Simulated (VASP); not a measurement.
# ScAs2 (P4_2/mnm) in VASP: single point with PBE

Aim: the single point of ScAs2 with PBE.

All numbers are computed with VASP 6.6.1; they aren't measurements. Logs are shortened: lines on timing, memory, paths and dates and some standing lists are left out, and cuts for length are marked.

## Step 1: The cell of the first run

The structure is tetragonal, space group P4_2/mnm (No. 136). The conventional cell has a = 7.283 Å, b = 7.283 Å, c = 2.780 Å, α = 90.00°, β = 90.00°, γ = 90.00°. Sc (site symmetry mmm) has 6 As at 2.76 Å and 2 Sc at 2.78 Å within 3.6 Å. As (site symmetry m2m) has 3 Sc at 2.76 Å and 2 As at 2.78 Å within 3.6 Å.

The cell was generated, and may not be a known phase.

## Step 2: Single point, PBE, collinear spin

The input, INCAR:

```
ALGO = Normal
EDIFF = 1E-6
ENCUT = 500
GGA = PE
GGA_COMPAT = F
ISIF = 2
ISMEAR = 0
ISPIN = 2
LASPH = T
LCHARG = F
LMAXMIX = 4
LORBIT = 11
LREAL = F
LWAVE = F
MAGMOM = 1 1 0 0 0 0
NBANDS = 34
NELM = 200
PREC = Accurate
SIGMA = 0.1
```

The input, KPOINTS:

```
k-points
0
Gamma
  4 4 6
```

The input, POSCAR:

```
ScAs2
1.0
    7.2828957657      0.0000000000      0.0000000000
    0.0000000000      7.2828957657      0.0000000000
    0.0000000000      0.0000000000      2.7798881079
Sc As
2 4
Direct
    0.0000000000      0.0000000000      0.0000000000
    0.5000000000      0.5000000000      0.5000000000
    0.2680386243      0.2680386243      0.0000000000
    0.2319613757      0.7680386243      0.5000000000
    0.7319613757      0.7319613757      0.0000000000
    0.7680386243      0.2319613757      0.5000000000
```

Potentials or basis: VASP PAW PBE potentials, release 64 (Sc_sv, As).

Started as:

```bash
$ cat potpaw_PBE.64/Sc_sv/POTCAR potpaw_PBE.64/As/POTCAR > POTCAR
$ mpirun -np 1 vasp_std > vasp.out
```

OUTCAR:

```text
EDIFF = 1E-6
   ENCUT = 500
   GGA = PE
   ISIF = 2
   ISMEAR = 0
   ISPIN = 2
   LASPH = T
   LORBIT = 11
   LREAL = F
   NELM = 200
   PREC = Accurate

 ion  position               nearest neighbor table
   1  0.000  0.000  0.000-   3 2.76   5 2.76   4 2.76   6 2.76   4 2.76   6 2.76
   2  0.500  0.500  0.500-   4 2.76   6 2.76   5 2.76   3 2.76   3 2.76   5 2.76
   3  0.268  0.268  0.000-   1 2.76   2 2.76   2 2.76
   4  0.232  0.768  0.500-   2 2.76   1 2.76   1 2.76
   5  0.732  0.732  0.000-   1 2.76   2 2.76   2 2.76
   6  0.768  0.232  0.500-   2 2.76   1 2.76   1 2.76

  LATTYP: Found a simple tetragonal cell.
 ALAT       =     7.2828957657
 C/A-ratio  =     0.3817009329

  Lattice vectors:

 A1 = (   7.2828957657,   0.0000000000,   0.0000000000)
 A2 = (   0.0000000000,   7.2828957657,   0.0000000000)
 A3 = (   0.0000000000,   0.0000000000,   2.7798881079)

Analysis of symmetry for initial positions (statically):
=====================================================================
 Subroutine PRICEL returns:
 Original cell was already a primitive cell.

 Routine SETGRP: Setting up the symmetry group for a
 simple tetragonal supercell.

 Subroutine GETGRP returns: Found 16 space group operations
 (whereof  8 operations were pure point group operations)
 out of a pool of 16 trial point group operations.

The static configuration has the point symmetry D_2h.
 The point group associated with its full space group is D_4h.

Analysis of symmetry for dynamics (positions and initial velocities):
=====================================================================
 Subroutine PRICEL returns:
 Original cell was already a primitive cell.

 Routine SETGRP: Setting up the symmetry group for a
 simple tetragonal supercell.

 Subroutine GETGRP returns: Found 16 space group operations
 (whereof  8 operations were pure point group operations)
 out of a pool of 16 trial point group operations.

The dynamic configuration has the point symmetry D_2h.
 The point group associated with its full space group is D_4h.

Analysis of structural, dynamic, and magnetic symmetry:
=====================================================================
 Subroutine PRICEL returns:
 Original cell was already a primitive cell.

 Routine SETGRP: Setting up the symmetry group for a
 simple tetragonal supercell.

 Subroutine GETGRP returns: Found 16 space group operations
 (whereof  8 operations were pure point group operations)
 out of a pool of 16 trial point group operations.

The overall configuration has the point symmetry D_2h.
 The point group associated with its full space group is D_4h.

 Subroutine INISYM returns: Found 16 space group operations
 (whereof  8 operations are pure point group operations),
 and found     1 'primitive' translations

----------------------------------------------------------------------------------------

                                     Primitive cell

  volume of cell :     147.4469

  direct lattice vectors                    reciprocal lattice vectors
     7.282895766  0.000000000  0.000000000     0.137308020  0.000000000  0.000000000
     0.000000000  7.282895766  0.000000000     0.000000000  0.137308020  0.000000000
     0.000000000  0.000000000  2.779888108     0.000000000  0.000000000  0.359726709

  length of vectors
     7.282895766  7.282895766  2.779888108     0.137308020  0.137308020  0.359726709

  position of ions in fractional coordinates (direct lattice)
     0.000000000  0.000000000  0.000000000
     0.500000000  0.500000000  0.500000000
     0.268038624  0.268038624  0.000000000
     0.231961376  0.768038624  0.500000000
     0.731961376  0.731961376  0.000000000
     0.768038624  0.231961376  0.500000000

  ion indices of the primitive-cell ions
   primitive index   ion index
                 1           1
                 2           2
                 3           3
                 4           4
                 5           5
[... 30 lines left out ...]
  0.000000  0.000000  0.000000      1.000000
  0.250000  0.000000  0.000000      4.000000
  0.500000  0.000000  0.000000      2.000000
  0.250000  0.250000  0.000000      4.000000
  0.500000  0.250000  0.000000      4.000000
  0.500000  0.500000  0.000000      1.000000
[... 16 lines left out ...]
  0.500000  0.250000  0.500000      4.000000
  0.500000  0.500000  0.500000      1.000000
   k-points           NKPTS =     24   k-points in BZ     NKDIM =     24   number of bands    NBANDS=     34
   number of dos      NEDOS =    301   number of ions     NIONS =      6
   total plane-waves  NPLWV =  58320
   dimension x,y,z NGX =    54 NGY =   54 NGZ =   20
   dimension x,y,z NGXF=   108 NGYF=  108 NGZF=   40
   ions per type =               2   4
   NGX,Y,Z   is equivalent  to a cutoff of  12.33, 12.33, 11.96 a.u.
   NGXF,Y,Z  is equivalent  to a cutoff of  24.65, 24.65, 23.92 a.u.
 SYSTEM =  unknown system
   PREC   = accura    normal or accurate (medium, high low for compatibility)
   ISTART =      0    job   : 0-new  1-cont  2-samecut
   ICHARG =      2    charge: 1-file 2-atom 10-const
   ISPIN  =      2    spin polarized calculation?
   LNONCOLLINEAR =      F non collinear calculations
   LSORBIT =      F    spin-orbit coupling
   LASPH  =      T    aspherical Exc in radial PAW
   ENCUT  =  500.0 eV  36.75 Ry    6.06 a.u.  13.28 13.28  5.07*2*pi/ulx,y,z
   NELM   =    200;   NELMIN=  2; NELMDL= -5     # of ELM steps
   EDIFF  = 0.1E-05   stopping-criterion for ELM
   LREAL  =      F    real-space projection
   EDIFFG = 0.1E-04   stopping-criterion for IOM
   NSW    =      0    number of steps for IOM
   IBRION =     -1    ionic relax: 0-MD 1-quasi-New 2-CG
   NFREE  =      0    steps in history (QN), initial steepest desc. (CG)
   ISIF   =      2    stress and relaxation
   ISYM   =      2    0-nonsym 1-usesym 2-fastsym
   POTIM  = 0.5000    time-step for ionic-motion
   TEBEG  =    0.0;   TEEND  =   0.0 temperature during run
   PSTRESS=    0.0 pullay stress
   NELECT =      42.0000    total number of electrons
   NUPDOWN=      -1.0000    fix difference up-down
   EMIN   =  10.00;   EMAX   =-10.00  energy-range for DOS
   EFERMI =   0.00;   METHOD = LEGACY
   ISMEAR =     0;   SIGMA  =   0.10  broadening in eV -4-tet -1-fermi 0-gaus
   EFERMI_NEDOS =   21; number of points for ismear=-14 and -15
   IALGO  =     38    algorithm
   IMIX   =      4    mixing-type and parameters
     AMIX     =   0.40;   BMIX     =  1.00
     AMIX_MAG =   1.60;   BMIX_MAG =  1.00
  volume/ion in A,a.u.               =      24.57       165.84
  Fermi-wavevector in a.u.,A,eV,Ry     =   1.077158  2.035534 15.786424  1.160269
  Thomas-Fermi vector in A             =   2.213062
   LORBIT       =     11    0 simple, 1 ext, 2 COOP (PROOUT), +10 PAW based schemes
   GGA     = PE    functional components
   LHFCALC =     F    Hartree Fock is set to
   AEXX    =    0.0000 exact exchange contribution
   IVDW    =     0    specifies the selected vdW correction
   LEPSILON=     F    determine dielectric tensor
   LRPA    =     F    only Hartree local field effects (RPA)
 spin polarized calculation
 Gauss-broadening in eV      SIGMA  =   0.10
  energy-cutoff  :      500.00
  volume of cell :      147.45
 maximum number of plane-waves:      3786
 NGX is ok and might be reduce to    54

 number of electron      42.0000003 magnetization       0.4551130

 Free energy of the ion-electron system (eV)
  ---------------------------------------------------
  ext. energy  EPLUGINS =         0.00000000
  ---------------------------------------------------
  free energy    TOTEN  =       -32.50855634 eV

  energy without entropy =      -32.47815947  energy(sigma->0) =      -32.49335791

 E-fermi :   3.3134     XC(G=0):  -9.3452

 val. band max:        3.3066981508   @ k =   0.2500   0.0000   0.3333
 cond. band min:       3.3179623524   @ k =   0.0000   0.0000   0.3333
 fundamental gap:      0.0112642016
 Fermi energy:         3.3133964609

 spin component 1

 k-point     1 :       0.0000    0.0000    0.0000
  band No.  band energies     occupation
      1     -46.0133      1.00000
      2     -46.0133      1.00000
      3     -24.6797      1.00000
      4     -24.6797      1.00000
      5     -24.6127      1.00000
      6     -24.6127      1.00000
[... 853 lines left out ...]
     32       7.4578      0.00000
     33       7.5118      0.00000
 Fermi energy:         3.3133964609

 spin component 2

 k-point     1 :       0.0000    0.0000    0.0000
  band No.  band energies     occupation
      1     -45.8717      1.00000
      2     -45.8717      1.00000
      3     -24.5593      1.00000
      4     -24.5593      1.00000
      5     -24.5262      1.00000
      6     -24.5262      1.00000
[... 853 lines left out ...]
     32       7.5628      0.00000
     33       7.6182      0.00000
 [bands above 33 left out]

------------------------ aborting loop because EDIFF is reached ----------------------------------------

  FORCE on cell =-STRESS in cart. coord.  units (eV):
  Direction    XX          YY          ZZ          XY          YZ          ZX
  --------------------------------------------------------------------------------------
  -------------------------------------------------------------------------------------
  Total       -0.0644002     -0.0644002      0.8314959      0.0000000      0.0000000      0.0000000
  in kB       -0.6997812     -0.6997812      9.0351464      0.0000000      0.0000000      0.0000000
  external PRESSURE =       2.5451946 kB  Pullay stress =       0.0000000 kB

 VOLUME and BASIS-vectors are now :
 -----------------------------------------------------------------------------
  energy-cutoff  :      500.00
  volume of cell :      147.45
      direct lattice vectors                 reciprocal lattice vectors
     7.282895766  0.000000000  0.000000000     0.137308020  0.000000000  0.000000000
     0.000000000  7.282895766  0.000000000     0.000000000  0.137308020  0.000000000
     0.000000000  0.000000000  2.779888108     0.000000000  0.000000000  0.359726709

 POSITION                                       TOTAL-FORCE (eV/Angst)
 -----------------------------------------------------------------------------------
      0.00000      0.00000      0.00000         0.000000      0.000000      0.000000
      3.64145      3.64145      1.38994         0.000000      0.000000      0.000000
      1.95210      1.95210      0.00000         0.003479      0.003479     -0.000000
      1.68935      5.59355      1.38994        -0.003479      0.003479     -0.000000
      5.33080      5.33080      0.00000        -0.003479     -0.003479      0.000000
      5.59355      1.68935      1.38994         0.003479     -0.003479      0.000000
 -----------------------------------------------------------------------------------
    total drift:                               -0.000000      0.000000      0.000000

  FREE ENERGIE OF THE ION-ELECTRON SYSTEM (eV)
  ---------------------------------------------------
  free  energy   TOTEN  =       -32.5085563407 eV

  energy  without entropy=      -32.4781594723  energy(sigma->0) =      -32.49335791

 total charge

# of ion       s       p       d       tot
------------------------------------------
    1        2.218   6.154   1.178   9.550
    2        2.218   6.154   1.178   9.550
    3        1.275   1.399   0.025   2.699
    4        1.275   1.399   0.025   2.699
    5        1.275   1.399   0.025   2.699
    6        1.275   1.399   0.025   2.699
--------------------------------------------------
tot          9.534  17.905   2.456  29.895

 magnetization (x)

# of ion       s       p       d       tot
------------------------------------------
    1        0.011   0.008   0.168   0.188
    2        0.011   0.008   0.168   0.188
    3       -0.001  -0.003   0.001  -0.002
    4       -0.001  -0.003   0.001  -0.002
    5       -0.001  -0.003   0.001  -0.002
    6       -0.001  -0.003   0.001  -0.002
--------------------------------------------------
tot          0.019   0.006   0.341   0.366
```

Wall time 5.7 min (1 thread of Intel Xeon 8481C, shared host); peak memory 0.37 GiB.

Results:

* Free energy: -32.5086 eV
* Pressure: 0.3 GPa
* Largest force: 0.005 eV/Å
* Net moment: 0.46 μB per cell
* Site moments: Sc +0.19; As -0.00 μB
* Valence electrons inside the program's atomic spheres: Sc 9.55; As 2.70

Forces in eV/Å, atoms in the order of the input:
```
Sc   0.000  0.000  0.000
Sc   0.000  0.000  0.000
As   0.003  0.003  0.000
As  -0.003  0.003  0.000
As  -0.003 -0.003  0.000
As   0.003 -0.003  0.000
```

Levels at points of the mesh, in eV from the Fermi level:
Spin up:
| k point | band 18 | band 19 | band 20 | band 21 | band 22 | band 23 | band 24 | band 25 | band 26 | band 27 |
| --- | --- | --- | --- | --- | --- | --- | --- | --- | --- | --- |
| (0.00, 0.00, 0.00) | -0.82 | -0.41 | -0.23 | -0.23 | 0.20 | 1.47 | 2.79 | 3.00 | 3.00 | 3.01 |
| (0.50, 0.00, 0.00) | -2.63 | -0.67 | -0.67 | -0.08 | -0.08 | 2.22 | 2.22 | 3.04 | 3.04 | 3.59 |
| (0.50, 0.50, 0.00) | -2.26 | -1.76 | -1.76 | -0.54 | -0.54 | 2.92 | 2.92 | 2.99 | 2.99 | 3.09 |
| (0.00, 0.00, 0.50) | -1.73 | -1.29 | -1.29 | -0.34 | -0.34 | 0.08 | 0.08 | 2.05 | 2.05 | 2.58 |
| (0.50, 0.00, 0.50) | -2.12 | -0.44 | -0.44 | -0.44 | -0.44 | 0.82 | 0.82 | 1.05 | 1.05 | 2.67 |
| (0.50, 0.50, 0.50) | -1.69 | -0.96 | -0.96 | 0.02 | 0.02 | 0.62 | 0.62 | 1.49 | 1.49 | 2.61 |
Spin down:
```
           k point  band 18  band 19  band 20  band 21  band 22  band 23
(0.00, 0.00, 0.00)    -0.28    -0.23    -0.23     0.15     0.22     1.51
(0.50, 0.00, 0.00)    -2.61    -0.43    -0.43     0.23     0.23     2.29
(0.50, 0.50, 0.00)    -2.25    -1.76    -1.76     0.01     0.01     2.99
(0.00, 0.00, 0.50)    -1.68    -1.24    -1.24    -0.26    -0.26     0.08
(0.50, 0.00, 0.50)    -2.08    -0.39    -0.39    -0.36    -0.36     0.81
(0.50, 0.50, 0.50)    -1.64    -0.92    -0.92     0.12     0.12     0.63
```

Caveat: the k points lie up to 0.38 Å⁻¹ apart; a moment this small can come from the mesh or the smearing.
